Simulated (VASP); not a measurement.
## B3W2: single point with PBEsol

System: B3W2, a slab with vacuum.

```xyz
10
Lattice="3.0200 0.0000 0.0000 -1.5100 2.6154 0.0000 0.0000 0.0000 24.1500" Properties=species:S:1:pos:R:3 pbc="T T T"
W     0.0000    0.0000    7.5000
W     0.0000    0.0000   10.5500
W     0.0000    0.0000   13.6000
W     0.0000    0.0000   16.6500
B     0.0000    1.7436    9.0250
B     1.5100    0.8718    9.0250
B     0.0000    1.7436   12.0750
B     1.5100    0.8718   12.0750
B     0.0000    1.7436   15.1250
B     1.5100    0.8718   15.1250
```

| Item | Value |
| --- | --- |
| Program | VASP 6.6.1 |
| Task | single point |
| Functional | PBEsol |
| Potentials or basis | VASP PAW PBE potentials, release 64 (W_sv, B) |
| Cutoff | 420 eV |
| k mesh | 7 × 7 × 1 |
| Occupations | fermi-dirac, width 0.05 eV |
| Spin | no spin polarisation |
| Dipole correction | yes |
| Further INCAR settings | ALGO = Normal; EDIFF = 1e-06; NBANDS = 48; NELMDL = -8 |

```yaml
Largest_force: 1.586 eV/Å
Band_gap_on_the_k_mesh: zero (bands 37 and 38 overlap by 1.61 eV)
```

Forces in eV/Å, atoms in the order of the input:
```
W    0.000  0.000  1.353
W    0.000  0.000  0.085
W    0.000  0.000 -0.085
W    0.000  0.000 -1.353
B    0.000  0.000 -1.586
B    0.000  0.000 -1.586
B    0.000  0.000  0.000
B    0.000  0.000  0.000
B    0.000  0.000  1.586
B    0.000  0.000  1.586
```

Levels at points of the mesh, in eV from the Fermi level:
```
           k point  band 34  band 35  band 36  band 37  band 38  band 39  band 40  band 41
(0.00, 0.00, 0.00)    -1.97    -1.87    -1.87    -0.79    -0.76    -0.55    -0.10    -0.10
```

Wall time 110 s on 1 thread of Intel Xeon 8481C, with other jobs on the host, peak memory 0.26 GiB.

Caveat: the PAW data sets were made with another functional, which shifts forces and pressure a little; spin-orbit coupling is left out, which moves the levels of the heavy elements.
